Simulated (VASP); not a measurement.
# MgSe (P6_3mc) in VASP: a series of runs

Runs on MgSe. Level: PBE. Tasks: electric field gradients.

Everything below comes from runs of VASP 6.6.1. Logs are shortened: lines on timing, memory, paths and dates and some standing lists are left out, and cuts for length are marked.

## 1. The cell of the first run

Symmetry: P6_3mc, No. 186, hexagonal system. The conventional cell has a = 4.235 Å, b = 4.235 Å, c = 6.839 Å, α = 90.00°, β = 90.00°, γ = 120.00°. Mg (site symmetry 3m) has 4 Se at 2.58 to 2.59 Å within 3.4 Å. Within 3.4 Å of Se (site symmetry 3m) lie 4 Mg at 2.58 to 2.59 Å.

## 2. Electric field gradients, PBE (26.56 Å³/atom)

Contents of INCAR:

```
SYSTEM = MgSe
ALGO = Normal ; EDIFF = 1E-8
ENCUT = 520 ; GGA = PE
GGA_COMPAT = .False. ; ISIF = 2
ISMEAR = -1 ; LASPH = .True.
LCHARG = .False. ; LEFG = .True.
LREAL = .False. ; LWAVE = .False.
NBANDS = 16 ; NELM = 120
PREC = Accurate ; SIGMA = 0.01
```

Contents of KPOINTS:

```
k-points
0
Gamma
  7 7 4
  0 0 0
```

Contents of POSCAR:

```
MgSe
1.0
    4.2354921244      0.0000000000      0.0000000000
   -2.1177460622      3.6680437772      0.0000000000
    0.0000000000      0.0000000000      6.8393648995
Mg Se
2 2
Direct
    0.6666666667      0.3333333333      0.4983122400
    0.3333333333      0.6666666667      0.9983122400
    0.6666666667      0.3333333333      0.8766877600
    0.3333333333      0.6666666667      0.3766877600
```

Potentials or basis: VASP PAW PBE potentials, release 64 (Mg, Se).

Started as:

```
$ cat potpaw_PBE.64/Mg/POTCAR potpaw_PBE.64/Se/POTCAR > POTCAR
$ mpirun -np 1 vasp_std > vasp.out
```

OUTCAR:

```text
SYSTEM = MgSe
   EDIFF = 1E-8
   ENCUT = 520
   GGA = PE
   ISIF = 2
   ISMEAR = -1
   LASPH = .True.
   LREAL = .False.
   NELM = 120
   PREC = Accurate

 ion  position               nearest neighbor table
   1  0.667  0.333  0.498-   4 2.58   4 2.58   4 2.58   3 2.59
   2  0.333  0.667  0.998-   3 2.58   3 2.58   3 2.58   4 2.59
   3  0.667  0.333  0.877-   2 2.58   2 2.58   2 2.58   1 2.59
   4  0.333  0.667  0.377-   1 2.58   1 2.58   1 2.58   2 2.59

  LATTYP: Found a hexagonal cell.
 ALAT       =     4.2354921244
 C/A-ratio  =     1.6147745524

  Lattice vectors:

 A1 = (   4.2354921244,   0.0000000000,   0.0000000000)
 A2 = (  -2.1177460622,   3.6680437772,   0.0000000000)
 A3 = (   0.0000000000,   0.0000000000,   6.8393648995)

Analysis of symmetry for initial positions (statically):
=====================================================================
 Subroutine PRICEL returns:
 Original cell was already a primitive cell.

 Routine SETGRP: Setting up the symmetry group for a
 hexagonal supercell.

 Subroutine GETGRP returns: Found 12 space group operations
 (whereof  6 operations were pure point group operations)
 out of a pool of 24 trial point group operations.

The static configuration has the point symmetry C_3v.
 The point group associated with its full space group is C_6v.

Analysis of symmetry for dynamics (positions and initial velocities):
=====================================================================
 Subroutine PRICEL returns:
 Original cell was already a primitive cell.

 Routine SETGRP: Setting up the symmetry group for a
 hexagonal supercell.

 Subroutine GETGRP returns: Found 12 space group operations
 (whereof  6 operations were pure point group operations)
 out of a pool of 24 trial point group operations.

The dynamic configuration has the point symmetry C_3v.
 The point group associated with its full space group is C_6v.

 Subroutine INISYM returns: Found 12 space group operations
 (whereof  6 operations are pure point group operations),
 and found     1 'primitive' translations

----------------------------------------------------------------------------------------

[... 142 lines left out ...]

 E-fermi :   0.8857     XC(G=0):  -8.1344

 val. band max:        0.6686117175   @ k =   0.0000   0.0000   0.0000
 cond. band min:       3.2836833230   @ k =   0.0000   0.0000   0.0000
 fundamental gap:      2.6150716055
 Fermi energy:         0.8857380716

 k-point     1 :       0.0000    0.0000    0.0000
  band No.  band energies     occupation
      1     -10.9674      2.00000
      2     -10.4017      2.00000
      3      -2.5469      2.00000
      4       0.1743      2.00000
      5       0.1743      2.00000
      6       0.6087      2.00000
[... 433 lines left out ...]
      3      -2.1846      2.00000
      4      -2.1846      2.00000
      5      -1.1157      2.00000
      6      -1.1157      2.00000
[... 8 lines left out ...]
     15       9.0516      0.00000
     16       9.0516      0.00000

------------------------ aborting loop because EDIFF is reached ----------------------------------------

  FORCE on cell =-STRESS in cart. coord.  units (eV):
  Direction    XX          YY          ZZ          XY          YZ          ZX
  --------------------------------------------------------------------------------------
  -------------------------------------------------------------------------------------
  Total        0.3938506      0.3938506      0.3845419      0.0000000      0.0000000      0.0000000
  in kB        5.9386520      5.9386520      5.7982923      0.0000000      0.0000000      0.0000000
  external PRESSURE =       5.8918654 kB  Pullay stress =       0.0000000 kB

 VOLUME and BASIS-vectors are now :
 -----------------------------------------------------------------------------
  energy-cutoff  :      520.00
  volume of cell :      106.26
      direct lattice vectors                 reciprocal lattice vectors
     4.235492124  0.000000000  0.000000000     0.236100073  0.136312441  0.000000000
    -2.117746062  3.668043777  0.000000000     0.000000000  0.272624881  0.000000000
     0.000000000  0.000000000  6.839364899     0.000000000  0.000000000  0.146212406

 POSITION                                       TOTAL-FORCE (eV/Angst)
 -----------------------------------------------------------------------------------
      2.11775      1.22268      3.40814         0.000000     -0.000000     -0.009176
     -0.00000      2.44536      6.82782         0.000000      0.000000     -0.009176
      2.11775      1.22268      5.99599        -0.000000     -0.000000      0.009176
     -0.00000      2.44536      2.57631         0.000000     -0.000000      0.009176
 -----------------------------------------------------------------------------------
    total drift:                               -0.000000     -0.000000     -0.000310

  FREE ENERGIE OF THE ION-ELECTRON SYSTEM (eV)
  ---------------------------------------------------
  free  energy   TOTEN  =       -15.0576567715 eV

  energy  without entropy=      -15.0576567715  energy(sigma->0) =      -15.05765677

 Electric field gradients (V/A^2)
---------------------------------------------------------------------
 ion       V_xx      V_yy      V_zz      V_xy      V_xz      V_yz
---------------------------------------------------------------------
   1      -0.400    -0.400     0.800     0.000    -0.000     0.000
   2      -0.400    -0.400     0.800     0.000     0.000    -0.000
   3       0.507     0.507    -1.015    -0.000    -0.000     0.000
   4       0.507     0.507    -1.015    -0.000     0.000    -0.000
---------------------------------------------------------------------

 Electric field gradients after diagonalization (V/A^2)
 (convention: |V_zz| > |V_xx| > |V_yy|)
----------------------------------------------------------------------
 ion       V_xx      V_yy      V_zz     asymmetry (V_yy - V_xx)/ V_zz
----------------------------------------------------------------------
   1      -0.400    -0.400     0.800       0.000
   2      -0.400    -0.400     0.800       0.000
   3       0.508     0.507    -1.015       0.000
   4       0.508     0.507    -1.015       0.000
----------------------------------------------------------------------

           NMR quadrupolar parameters

 Cq : quadrupolar parameter    Cq=e*Q*V_zz/h
 eta: asymmetry parameters     (V_yy - V_xx)/ V_zz
 Q  : nuclear electric quadrupole moment in mb (millibarn)
----------------------------------------------------------------------
 ion       Cq(MHz)       eta       Q (mb)
----------------------------------------------------------------------
   1       0.002       0.000       1.000
   2       0.002       0.000       1.000
   3      -0.002       0.000       1.000
   4      -0.002       0.000       1.000
----------------------------------------------------------------------
```

OSZICAR:

```text
N       E                     dE             d eps       ncg     rms          rms(c)
DAV:   1     0.620071771671E+02    0.62007E+02   -0.56835E+03   768   0.791E+02
DAV:   2    -0.996541470616E+01   -0.71973E+02   -0.65320E+02  1096   0.128E+02
DAV:   3    -0.156968609635E+02   -0.57314E+01   -0.57064E+01  1008   0.399E+01
DAV:   4    -0.157550245493E+02   -0.58164E-01   -0.58158E-01   896   0.482E+00
DAV:   5    -0.157555709884E+02   -0.54644E-03   -0.54644E-03   992   0.484E-01    0.421E+00
DAV:   6    -0.151123315808E+02    0.64324E+00   -0.83432E-01   864   0.400E+00    0.258E+00
DAV:   7    -0.150457516683E+02    0.66580E-01   -0.36142E-01   952   0.263E+00    0.138E+00
DAV:   8    -0.150577457661E+02   -0.11994E-01   -0.18702E-02   824   0.821E-01    0.436E-01
DAV:   9    -0.150572906702E+02    0.45510E-03   -0.49813E-04   992   0.135E-01    0.240E-01
DAV:  10    -0.150576456186E+02   -0.35495E-03   -0.14507E-03   816   0.165E-01    0.550E-02
DAV:  11    -0.150576518471E+02   -0.62285E-05   -0.12374E-04   944   0.546E-02    0.375E-02
DAV:  12    -0.150576567791E+02   -0.49320E-05   -0.31787E-05   952   0.262E-02    0.837E-03
DAV:  13    -0.150576569565E+02   -0.17741E-06   -0.90791E-07   976   0.468E-03    0.580E-03
DAV:  14    -0.150576567543E+02    0.20223E-06   -0.33457E-07   944   0.282E-03    0.113E-03
DAV:  15    -0.150576567654E+02   -0.11086E-07   -0.13183E-07  1024   0.158E-03    0.497E-04
DAV:  16    -0.150576567715E+02   -0.60933E-08   -0.66254E-09   624   0.387E-04
   1 F= -.15057657E+02 E0= -.15057657E+02  d E =-.868886E-12
```

It took 22 s on 1 thread of Intel Xeon 6975P-C (Granite Rapids), shared host; peak memory 0.24 GiB.

What came out:

```
Free energy                             : -15.0577 eV
Pressure                                : 0.6 GPa
Largest force                           : 0.009 eV/Å
Band gap on the k mesh                  : 2.62 eV
Largest electric field gradient by atom : Mg +0.8; Se -1.0 V/Å²
```

Forces on the atoms (eV/Å):
```
Mg   0.000  0.000 -0.009
Mg   0.000  0.000 -0.009
Se   0.000  0.000  0.009
Se   0.000  0.000  0.009
```

Levels at points of the mesh, in eV from the valence-band top:
```
           k point  band 6  band 7  band 8  band 9  band 10  band 11
(0.00, 0.00, 0.00)   -0.06   -0.06    0.00    2.62     3.89     6.78
(0.00, 0.00, 0.50)   -0.29   -0.29   -0.29    4.13     4.13     6.94
```

Electric field gradients, principal values (V/Å²):
```csv
atom,least,middle,greatest (by size)
1 Mg,-0.400,-0.400,0.800
2 Mg,-0.400,-0.400,0.800
3 Se,0.507,0.508,-1.015
4 Se,0.507,0.508,-1.015
```

Caveat: without QUAD_EFG the Cq values of the log hold for a quadrupole moment of 1 mb, not for the nuclei.

## 3. Electric field gradients, PBE (27.35 Å³/atom)

This run uses another cell than the first one, of 27.35 Å³/atom.

Contents of INCAR:

```
ALGO = Normal
EDIFF = 1E-8
ENCUT = 520
GGA = PE
GGA_COMPAT = F
ISIF = 2
ISMEAR = -1
LASPH = T
LCHARG = F
LEFG = T
LREAL = F
LWAVE = F
NBANDS = 16
NELM = 120
PREC = Accurate
SIGMA = 0.01
```

Contents of KPOINTS:

```
k-points
0
Gamma
  7 7 4
```

Contents of POSCAR:

```
MgSe
1.0
    4.2770192051      0.0000000000      0.0000000000
   -2.1385096026      3.7040072841      0.0000000000
    0.0000000000      0.0000000000      6.9064217726
Mg Se
2 2
Direct
    0.6666666667      0.3333333333      0.4983122400
    0.3333333333      0.6666666667      0.9983122400
    0.6666666667      0.3333333333      0.8766877600
    0.3333333333      0.6666666667      0.3766877600
```

Potentials or basis: VASP PAW PBE potentials, release 64 (Mg, Se).

Started as:

```
$ cat potpaw_PBE.64/Mg/POTCAR potpaw_PBE.64/Se/POTCAR > POTCAR
$ mpirun -np 1 vasp_std > vasp.out
```

OUTCAR:

```text
EDIFF = 1E-8
   ENCUT = 520
   GGA = PE
   ISIF = 2
   ISMEAR = -1
   LASPH = T
   LREAL = F
   NELM = 120
   PREC = Accurate

 ion  position               nearest neighbor table
   1  0.667  0.333  0.498-   4 2.61   4 2.61   4 2.61   3 2.61
   2  0.333  0.667  0.998-   3 2.61   3 2.61   3 2.61   4 2.61
   3  0.667  0.333  0.877-   2 2.61   2 2.61   2 2.61   1 2.61
   4  0.333  0.667  0.377-   1 2.61   1 2.61   1 2.61   2 2.61

  LATTYP: Found a hexagonal cell.
 ALAT       =     4.2770192051
 C/A-ratio  =     1.6147745524

  Lattice vectors:

 A1 = (   4.2770192051,   0.0000000000,   0.0000000000)
 A2 = (  -2.1385096026,   3.7040072841,   0.0000000000)
 A3 = (   0.0000000000,   0.0000000000,   6.9064217726)

Analysis of symmetry for initial positions (statically):
=====================================================================
 Subroutine PRICEL returns:
 Original cell was already a primitive cell.

 Routine SETGRP: Setting up the symmetry group for a
 hexagonal supercell.

 Subroutine GETGRP returns: Found 12 space group operations
 (whereof  6 operations were pure point group operations)
 out of a pool of 24 trial point group operations.

The static configuration has the point symmetry C_3v.
 The point group associated with its full space group is C_6v.

Analysis of symmetry for dynamics (positions and initial velocities):
=====================================================================
[... 622 lines left out ...]
     15       8.8114      0.00000
     16       8.8114      0.00000

------------------------ aborting loop because EDIFF is reached ----------------------------------------

  FORCE on cell =-STRESS in cart. coord.  units (eV):
  Direction    XX          YY          ZZ          XY          YZ          ZX
  --------------------------------------------------------------------------------------
  -------------------------------------------------------------------------------------
  Total       -0.4987594     -0.4987594     -0.4929840      0.0000000      0.0000000      0.0000000
  in kB       -7.3035756     -7.3035756     -7.2190038      0.0000000      0.0000000      0.0000000
  external PRESSURE =      -7.2753850 kB  Pullay stress =       0.0000000 kB

 VOLUME and BASIS-vectors are now :
 -----------------------------------------------------------------------------
  energy-cutoff  :      520.00
  volume of cell :      109.41
      direct lattice vectors                 reciprocal lattice vectors
     4.277019205  0.000000000  0.000000000     0.233807695  0.134988935  0.000000000
    -2.138509603  3.704007284  0.000000000     0.000000000  0.269977871  0.000000000
     0.000000000  0.000000000  6.906421773     0.000000000  0.000000000  0.144792779

 POSITION                                       TOTAL-FORCE (eV/Angst)
 -----------------------------------------------------------------------------------
      2.13851      1.23467      3.44155         0.000000      0.000000     -0.006424
     -0.00000      2.46934      6.89477        -0.000000      0.000000     -0.006424
      2.13851      1.23467      6.05478         0.000000     -0.000000      0.006424
     -0.00000      2.46934      2.60156        -0.000000     -0.000000      0.006424
 -----------------------------------------------------------------------------------
    total drift:                               -0.000000     -0.000000      0.000482

  FREE ENERGIE OF THE ION-ELECTRON SYSTEM (eV)
  ---------------------------------------------------
  free  energy   TOTEN  =       -15.0560085952 eV

  energy  without entropy=      -15.0560085952  energy(sigma->0) =      -15.05600860

 Electric field gradients (V/A^2)
---------------------------------------------------------------------
 ion       V_xx      V_yy      V_zz      V_xy      V_xz      V_yz
---------------------------------------------------------------------
   1      -0.385    -0.385     0.770     0.000     0.000    -0.000
   2      -0.385    -0.385     0.770     0.000    -0.000     0.000
   3       0.617     0.617    -1.234    -0.000     0.000    -0.000
   4       0.617     0.617    -1.234    -0.000    -0.000     0.000
---------------------------------------------------------------------

 Electric field gradients after diagonalization (V/A^2)
 (convention: |V_zz| > |V_xx| > |V_yy|)
----------------------------------------------------------------------
 ion       V_xx      V_yy      V_zz     asymmetry (V_yy - V_xx)/ V_zz
----------------------------------------------------------------------
   1      -0.385    -0.385     0.770       0.000
   2      -0.385    -0.385     0.770       0.000
   3       0.618     0.617    -1.234       0.001
   4       0.618     0.617    -1.234       0.001
----------------------------------------------------------------------

           NMR quadrupolar parameters

 Cq : quadrupolar parameter    Cq=e*Q*V_zz/h
 eta: asymmetry parameters     (V_yy - V_xx)/ V_zz
 Q  : nuclear electric quadrupole moment in mb (millibarn)
----------------------------------------------------------------------
 ion       Cq(MHz)       eta       Q (mb)
----------------------------------------------------------------------
   1       0.002       0.000       1.000
   2       0.002       0.000       1.000
   3      -0.003       0.001       1.000
   4      -0.003       0.001       1.000
----------------------------------------------------------------------
```

stdout:

```text
POSCAR found type information on POSCAR MgSe
 POSCAR found :  2 types and       4 ions
 scaLAPACK will be used
 LDA part: xc-table for (Slater+PW92), standard interpolation
 POSCAR, INCAR and KPOINTS ok, starting setup
 FFT: planning ... GRIDC
 FFT: planning ... GRID_SOFT
 FFT: planning ... GRID
 WAVECAR not read
 entering main loop
ion   1

ion   2

ion   3

ion   4
```

Wall time 23 s (1 thread of Intel Xeon 6975P-C (Granite Rapids), shared host); peak memory 0.24 GiB.

Results:

```
Free energy                             : -15.0560 eV
Pressure                                : -0.7 GPa
Largest force                           : 0.006 eV/Å
Band gap on the k mesh                  : 2.49 eV
Largest electric field gradient by atom : Mg +0.8; Se -1.2 V/Å²
```

Forces in eV/Å, atoms in the order of the input:
```
Mg   0.000  0.000 -0.006
Mg   0.000  0.000 -0.006
Se   0.000  0.000  0.006
Se   0.000  0.000  0.006
```

Electric field gradients, principal values (V/Å²):
```
atom   least  middle  greatest (by size)
1 Mg  -0.385  -0.385               0.770
2 Mg  -0.385  -0.385               0.770
3 Se   0.617   0.618              -1.234
4 Se   0.617   0.618              -1.234
```

Caveat: without QUAD_EFG the Cq values of the log hold for a quadrupole moment of 1 mb, not for the nuclei.

(Continued in part 2 of 2.)
